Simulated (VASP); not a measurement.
MoSeS, 6 atoms in the cell. The structure is trigonal, space group P-3m1 (No. 164). Conventional cell: a = 3.241 Å, b = 3.241 Å, c = 12.872 Å, α = 90.00°, β = 90.00°, γ = 120.00°. Within 3.3 Å of Mo (site symmetry 3m) lie 3 S at 2.41 Å and 3 Se at 2.52 Å and 6 Mo at 3.24 Å. Se (site symmetry 3m) has 3 Mo at 2.52 Å and 1 S at 3.21 Å and 6 Se at 3.24 Å within 3.3 Å. Within 3.3 Å of S (site symmetry 3m) lie 3 Mo at 2.41 Å and 1 Se at 3.21 Å and 6 S at 3.24 Å. 

- Program: VASP 6.6.1
- Task: single point
- Functional: PBEsol
- Potentials or basis: VASP PAW PBE potentials, release 64 (Mo_sv, Se, S)
- Cutoff: 500 eV
- k mesh: 6 × 6 × 2
- Occupations: methfessel-paxton, width 0.05 eV
- Spin: no spin polarisation
- Dipole correction: no
- Further INCAR settings: ALGO = Normal; EDIFF = 1e-06; NBANDS = 35

Potentials or basis: VASP PAW PBE potentials, release 64 (Mo_sv, Se, S).

Run with:

```bash
$ cat potpaw_PBE.64/Mo_sv/POTCAR potpaw_PBE.64/Se/POTCAR potpaw_PBE.64/S/POTCAR > POTCAR
$ mpirun -np 1 vasp_std > vasp.out
```

Hardware: 1 thread of Intel(R) Xeon(R) Processor (Emerald Rapids), with other jobs on the host.

Problem. Estimate the wall time of this run.

Solution. Run time: 53 s on 1 thread of Intel(R) Xeon(R) Processor (Emerald Rapids), with other jobs on the host, peak memory 0.24 GiB. Counts: scf iterations 15, k points 14.
